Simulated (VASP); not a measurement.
# HfSn2S6 (P-31m) in VASP: settings compared

HfSn2S6 is run at these levels: PBE, LDA; tasks: single point.

All numbers are computed with VASP 6.6.1; they aren't measurements. Logs are shortened: lines on timing, memory, paths and dates and some standing lists are left out, and cuts for length are marked.

## (1) The cell of the first run

The structure is trigonal, space group P-31m (No. 162). The conventional cell has a = 6.413 Å, b = 6.413 Å, c = 6.852 Å, α = 90.00°, β = 90.00°, γ = 120.00°. Within 3.4 Å of Hf (site symmetry -3m) lie 6 S at 2.59 Å. Sn (site symmetry 32) has 6 S at 2.59 Å within 3.4 Å. S (site symmetry m) has 1 Hf at 2.59 Å and 2 Sn at 2.59 Å within 3.4 Å.

## (2) Single point, PBE

Contents of INCAR:

```
  ALGO = Normal
  EDIFF = 1E-6
  ENCUT = 500
  GGA = PE
  GGA_COMPAT = False
  ISIF = 2
  ISMEAR = 0
  LASPH = True
  LCHARG = False
  LREAL = False
  LWAVE = False
  NBANDS = 47
  NELM = 120
  PREC = Accurate
  SIGMA = 0.02
```

Contents of KPOINTS:

```
k-points
0
Gamma
  6 6 4
```

Contents of POSCAR:

```
HfSn2S6
1.0
    6.4129869662     -0.0000000029      0.0000000000
   -3.2064934806      5.5538096283      0.0000000000
    0.0000000000      0.0000000000      6.8519884875
Hf Sn S
1 2 6
Direct
    0.0000000000      0.0000000000      0.0000000000
    0.3333333333      0.6666666667      0.0000000000
    0.6666666667      0.3333333333      0.0000000000
    0.3325585198      0.0000000000      0.2141062401
    0.0000000000      0.3325585198      0.2141062401
    0.6674414802      0.6674414802      0.2141062401
    0.6674414802      0.0000000000      0.7858937599
    0.3325585198      0.3325585198      0.7858937599
    0.0000000000      0.6674414802      0.7858937599
```

Potentials or basis: VASP PAW PBE potentials, release 64 (Hf_pv, Sn_d, S).

Launch:

```console
$ cat potpaw_PBE.64/Hf_pv/POTCAR potpaw_PBE.64/Sn_d/POTCAR potpaw_PBE.64/S/POTCAR > POTCAR
$ mpirun -np 1 vasp_std > vasp.out
```

OUTCAR:

```text
EDIFF = 1E-6
   ENCUT = 500
   GGA = PE
   ISIF = 2
   ISMEAR = 0
   LASPH = True
   LREAL = False
   NELM = 120
   PREC = Accurate

 ion  position               nearest neighbor table
   1  0.000  0.000  0.000-   6 2.59   8 2.59   5 2.59   9 2.59   4 2.59   7 2.59   2 3.70   3 3.70
                             2 3.70   3 3.70   3 3.70   2 3.70
   2  0.333  0.667  0.000-   4 2.59   9 2.59   5 2.59   7 2.59   8 2.59   6 2.59   3 3.70   3 3.70
                             1 3.70   1 3.70   1 3.70   3 3.70
   3  0.667  0.333  0.000-   7 2.59   5 2.59   9 2.59   4 2.59   6 2.59   8 2.59   2 3.70   2 3.70
                             1 3.70   1 3.70   1 3.70   2 3.70
   4  0.333  0.000  0.214-   1 2.59   2 2.59   3 2.59
   5  0.000  0.333  0.214-   1 2.59   3 2.59   2 2.59
   6  0.667  0.667  0.214-   1 2.59   3 2.59   2 2.59
   7  0.667  0.000  0.786-   1 2.59   3 2.59   2 2.59
   8  0.333  0.333  0.786-   1 2.59   2 2.59   3 2.59
   9  0.000  0.667  0.786-   1 2.59   2 2.59   3 2.59

  LATTYP: Found a hexagonal cell.
 ALAT       =     6.4129869662
 C/A-ratio  =     1.0684550777

  Lattice vectors:

 A1 = (   6.4129869662,  -0.0000000029,   0.0000000000)
 A2 = (  -3.2064934806,   5.5538096283,   0.0000000000)
 A3 = (   0.0000000000,   0.0000000000,   6.8519884875)

Analysis of symmetry for initial positions (statically):
=====================================================================
 Subroutine PRICEL returns:
 Original cell was already a primitive cell.

 Routine SETGRP: Setting up the symmetry group for a
 hexagonal supercell.

 Subroutine GETGRP returns: Found 12 space group operations
 (whereof 12 operations were pure point group operations)
 out of a pool of 24 trial point group operations.

The static configuration has the point symmetry D_3d.

Analysis of symmetry for dynamics (positions and initial velocities):
=====================================================================
 Subroutine PRICEL returns:
 Original cell was already a primitive cell.

 Routine SETGRP: Setting up the symmetry group for a
 hexagonal supercell.

 Subroutine GETGRP returns: Found 12 space group operations
 (whereof 12 operations were pure point group operations)
 out of a pool of 24 trial point group operations.

The dynamic configuration has the point symmetry D_3d.

 Subroutine INISYM returns: Found 12 space group operations
 (whereof 12 operations are pure point group operations),
 and found     1 'primitive' translations

----------------------------------------------------------------------------------------

                                     Primitive cell

  volume of cell :     244.0439

  direct lattice vectors                    reciprocal lattice vectors
     6.412986966 -0.000000003  0.000000000     0.155933578  0.090028293  0.000000000
    -3.206493481  5.553809628  0.000000000     0.000000000  0.180056586  0.000000000
     0.000000000  0.000000000  6.851988487     0.000000000  0.000000000  0.145943036

  length of vectors
     6.412986966  6.412986966  6.851988487     0.180056586  0.180056586  0.145943036

  position of ions in fractional coordinates (direct lattice)
     0.000000000  0.000000000  0.000000000
     0.333333333  0.666666667  0.000000000
     0.666666667  0.333333333  0.000000000
     0.332558520  0.000000000  0.214106240
     0.000000000  0.332558520  0.214106240
     0.667441480  0.667441480  0.214106240
     0.667441480  0.000000000  0.785893760
     0.332558520  0.332558520  0.785893760
     0.000000000  0.667441480  0.785893760

  ion indices of the primitive-cell ions
   primitive index   ion index
                 1           1
                 2           2
                 3           3
                 4           4
                 5           5
                 6           6
                 7           7
                 8           8
                 9           9

----------------------------------------------------------------------------------------

 KPOINTS: k-points

Automatic generation of k-mesh.
 Grid dimensions read from file:
 generate k-points for:    6    6    4

 Generating k-lattice:

  Cartesian coordinates                     Fractional coordinates (reciprocal lattice)
     0.025988930  0.015004715  0.000000000     0.166666667  0.000000000  0.000000000
     0.000000000  0.030009431  0.000000000     0.000000000  0.166666667  0.000000000
     0.000000000  0.000000000  0.036485759     0.000000000  0.000000000  0.250000000

  Length of vectors
     0.030009431  0.030009431  0.036485759

  Shift w.r.t. Gamma in fractional coordinates (k-lattice)
     0.000000000  0.000000000  0.000000000

 Subroutine IBZKPT returns following result:
 ===========================================

 Found     24 irreducible k-points:

 Following reciprocal coordinates:
            Coordinates               Weight
  0.000000  0.000000  0.000000      1.000000
  0.166667 -0.000000  0.000000      6.000000
  0.333333 -0.000000  0.000000      6.000000
  0.500000 -0.000000  0.000000      3.000000
  0.166667  0.166667  0.000000      6.000000
  0.333333  0.166667  0.000000     12.000000
[... 16 lines left out ...]
  0.333333  0.166667  0.500000     12.000000
  0.333333  0.333333  0.500000      2.000000
   k-points           NKPTS =     24   k-points in BZ     NKDIM =     24   number of bands    NBANDS=     47
   number of dos      NEDOS =    301   number of ions     NIONS =      9
   total plane-waves  NPLWV = 115200
   dimension x,y,z NGX =    48 NGY =   48 NGZ =   50
   dimension x,y,z NGXF=    96 NGYF=   96 NGZF=  100
   ions per type =               1   2   6
   NGX,Y,Z   is equivalent  to a cutoff of  12.44, 12.44, 12.13 a.u.
   NGXF,Y,Z  is equivalent  to a cutoff of  24.89, 24.89, 24.26 a.u.
 SYSTEM =  unknown system
   PREC   = accura    normal or accurate (medium, high low for compatibility)
   ISTART =      0    job   : 0-new  1-cont  2-samecut
   ICHARG =      2    charge: 1-file 2-atom 10-const
   ISPIN  =      1    spin polarized calculation?
   LNONCOLLINEAR =      F non collinear calculations
   LSORBIT =      F    spin-orbit coupling
   LASPH  =      T    aspherical Exc in radial PAW
   ENCUT  =  500.0 eV  36.75 Ry    6.06 a.u.  11.69 11.69 12.49*2*pi/ulx,y,z
   NELM   =    120;   NELMIN=  2; NELMDL= -5     # of ELM steps
   EDIFF  = 0.1E-05   stopping-criterion for ELM
   LREAL  =      F    real-space projection
   EDIFFG = 0.1E-04   stopping-criterion for IOM
   NSW    =      0    number of steps for IOM
   IBRION =     -1    ionic relax: 0-MD 1-quasi-New 2-CG
   NFREE  =      0    steps in history (QN), initial steepest desc. (CG)
   ISIF   =      2    stress and relaxation
   ISYM   =      2    0-nonsym 1-usesym 2-fastsym
   POTIM  = 0.5000    time-step for ionic-motion
   TEBEG  =    0.0;   TEEND  =   0.0 temperature during run
   PSTRESS=    0.0 pullay stress
   NELECT =      74.0000    total number of electrons
   NUPDOWN=      -1.0000    fix difference up-down
   EMIN   =  10.00;   EMAX   =-10.00  energy-range for DOS
   EFERMI =   0.00;   METHOD = LEGACY
   ISMEAR =     0;   SIGMA  =   0.02  broadening in eV -4-tet -1-fermi 0-gaus
   EFERMI_NEDOS =   21; number of points for ismear=-14 and -15
   IALGO  =     38    algorithm
   IMIX   =      4    mixing-type and parameters
     AMIX     =   0.40;   BMIX     =  1.00
     AMIX_MAG =   1.60;   BMIX_MAG =  1.00
  volume/ion in A,a.u.               =      27.12       182.99
  Fermi-wavevector in a.u.,A,eV,Ry     =   1.099840  2.078396 16.458253  1.209647
  Thomas-Fermi vector in A             =   2.236241
   LORBIT       =      0    0 simple, 1 ext, 2 COOP (PROOUT), +10 PAW based schemes
   GGA     = PE    functional components
   LHFCALC =     F    Hartree Fock is set to
   AEXX    =    0.0000 exact exchange contribution
   IVDW    =     0    specifies the selected vdW correction
   LEPSILON=     F    determine dielectric tensor
   LRPA    =     F    only Hartree local field effects (RPA)
 non-spin polarized calculation
 Gauss-broadening in eV      SIGMA  =   0.02
  energy-cutoff  :      500.00
  volume of cell :      244.04
 maximum number of plane-waves:      6236
   NGX = 23   NGY = 23   NGZ = 25

 number of electron      73.9999988 magnetization

 Free energy of the ion-electron system (eV)
  ---------------------------------------------------
  ext. energy  EPLUGINS =         0.00000000
  ---------------------------------------------------
  free energy    TOTEN  =       -48.78487688 eV

  energy without entropy =      -48.78487688  energy(sigma->0) =      -48.78487688

 E-fermi :   2.2754     XC(G=0):  -8.5440

 val. band max:        2.1295120337   @ k =   0.5000  -0.0000   0.0000
 cond. band min:       3.1049023452   @ k =   0.5000  -0.0000   0.0000
 fundamental gap:      0.9753903115
 Fermi energy:         2.2754059041

 k-point     1 :       0.0000    0.0000    0.0000
  band No.  band energies     occupation
      1     -28.4026      2.00000
      2     -28.4026      2.00000
      3     -28.3798      2.00000
      4     -18.6917      2.00000
      5     -18.6917      2.00000
      6     -18.6751      2.00000
[... 39 lines left out ...]
     46       8.0269      0.00000
     47       8.0269      0.00000

 k-point     2 :       0.1667   -0.0000    0.0000
  band No.  band energies     occupation
      1     -28.4026      2.00000
      2     -28.4026      2.00000
      3     -28.3798      2.00000
      4     -18.6985      2.00000
      5     -18.6959      2.00000
      6     -18.6709      2.00000
[... 39 lines left out ...]
     46       8.0793      0.00000
     47       8.3106      0.00000

 k-point     3 :       0.3333   -0.0000    0.0000
  band No.  band energies     occupation
      1     -28.4027      2.00000
      2     -28.4026      2.00000
      3     -28.3798      2.00000
      4     -18.7071      2.00000
      5     -18.7016      2.00000
      6     -18.6648      2.00000
[... 39 lines left out ...]
     46       8.0883      0.00000
     47       8.2650      0.00000

 k-point     4 :       0.5000   -0.0000    0.0000
  band No.  band energies     occupation
      1     -28.4027      2.00000
      2     -28.4026      2.00000
      3     -28.3798      2.00000
      4     -18.7106      2.00000
      5     -18.7038      2.00000
      6     -18.6622      2.00000
[... 939 lines left out ...]
     46       7.8122      0.00000
     47       8.0769      0.00000

 k-point    23 :       0.3333    0.1667    0.5000
  band No.  band energies     occupation
      1     -28.4027      2.00000
      2     -28.4026      2.00000
      3     -28.3798      2.00000
      4     -18.7151      2.00000
      5     -18.6954      2.00000
      6     -18.6720      2.00000
[... 39 lines left out ...]
     46       7.9173      0.00000
     47       8.1568      0.00000

 k-point    24 :       0.3333    0.3333    0.5000
  band No.  band energies     occupation
      1     -28.4027      2.00000
      2     -28.4026      2.00000
      3     -28.3798      2.00000
      4     -18.7189      2.00000
      5     -18.6839      2.00000
      6     -18.6839      2.00000
[... 39 lines left out ...]
     46       7.9334      0.00000
     47       7.9334      0.00000

------------------------ aborting loop because EDIFF is reached ----------------------------------------

  FORCE on cell =-STRESS in cart. coord.  units (eV):
  Direction    XX          YY          ZZ          XY          YZ          ZX
  --------------------------------------------------------------------------------------
  -------------------------------------------------------------------------------------
  Total       -0.4331413     -0.4331413     -0.2175244      0.0000000     -0.0000000     -0.0000000
  in kB       -2.8436239     -2.8436239     -1.4280737      0.0000000     -0.0000000     -0.0000000
  external PRESSURE =      -2.3717739 kB  Pullay stress =       0.0000000 kB

 VOLUME and BASIS-vectors are now :
 -----------------------------------------------------------------------------
  energy-cutoff  :      500.00
  volume of cell :      244.04
      direct lattice vectors                 reciprocal lattice vectors
     6.412986966 -0.000000003  0.000000000     0.155933578  0.090028293  0.000000000
    -3.206493481  5.553809628  0.000000000     0.000000000  0.180056586  0.000000000
     0.000000000  0.000000000  6.851988487     0.000000000  0.000000000  0.145943036

 POSITION                                       TOTAL-FORCE (eV/Angst)
 -----------------------------------------------------------------------------------
      0.00000      0.00000      0.00000         0.000000     -0.000000      0.000000
      0.00000      3.70254      0.00000        -0.000000     -0.000000     -0.000000
      3.20649      1.85127      0.00000         0.000000     -0.000000      0.000000
      2.13269     -0.00000      1.46705        -0.032706      0.000000     -0.027747
     -1.06635      1.84697      1.46705         0.016353     -0.028324     -0.027747
      2.14015      3.70684      1.46705         0.016353      0.028324     -0.027747
      4.28029     -0.00000      5.38493         0.032706     -0.000000      0.027747
      1.06635      1.84697      5.38493        -0.016353     -0.028324      0.027747
     -2.14015      3.70684      5.38493        -0.016353      0.028324      0.027747
 -----------------------------------------------------------------------------------
    total drift:                               -0.000000      0.000000      0.000000

  FREE ENERGIE OF THE ION-ELECTRON SYSTEM (eV)
  ---------------------------------------------------
  free  energy   TOTEN  =       -48.7848768799 eV

  energy  without entropy=      -48.7848768799  energy(sigma->0) =      -48.78487688
```

It took 4.3 min on 1 thread of Oxide Virtual Turin-like, shared host; peak memory 0.43 GiB.

What came out:

```
Free energy            : -48.7849 eV
Pressure               : -0.2 GPa
Largest force          : 0.043 eV/Å
Band gap on the k mesh : 0.98 eV
```

Forces in eV/Å, atoms in the order of the input:
```
Hf   0.000  0.000  0.000
Sn   0.000  0.000  0.000
Sn   0.000  0.000  0.000
S   -0.033  0.000 -0.028
S    0.016 -0.028 -0.028
S    0.016  0.028 -0.028
S    0.033  0.000  0.028
S   -0.016 -0.028  0.028
S   -0.016  0.028  0.028
```

Stress tensor (GPa, compression positive):
```
-0.28  0.00  0.00
 0.00 -0.28  0.00
 0.00  0.00 -0.14
```

Levels at points of the mesh, in eV from the valence-band top:
| k point | band 33 | band 34 | band 35 | band 36 | band 37 | band 38 | band 39 | band 40 | band 41 | band 42 |
| --- | --- | --- | --- | --- | --- | --- | --- | --- | --- | --- |
| (0.00, 0.00, 0.00) | -0.42 | -0.42 | -0.15 | -0.02 | -0.02 | 1.36 | 2.59 | 3.38 | 3.38 | 3.77 |
| (0.50, 0.00, 0.00) | -0.69 | -0.68 | -0.38 | -0.19 | 0.00 | 0.98 | 2.94 | 3.16 | 3.17 | 3.83 |
| (0.00, 0.00, 0.50) | -0.44 | -0.33 | -0.33 | -0.04 | -0.04 | 1.52 | 2.85 | 3.34 | 3.34 | 4.36 |
| (0.50, 0.00, 0.50) | -0.69 | -0.63 | -0.48 | -0.32 | -0.20 | 1.02 | 2.92 | 3.06 | 3.21 | 3.75 |

Caveat: spin-orbit coupling is left out, which moves the levels of the heavy elements; this functional lacks dispersion, which binds layers or chains, so the pressure and a relaxed spacing across them are unreliable. A k mesh can miss the band edges.

(Continued in part 2 of 2.)
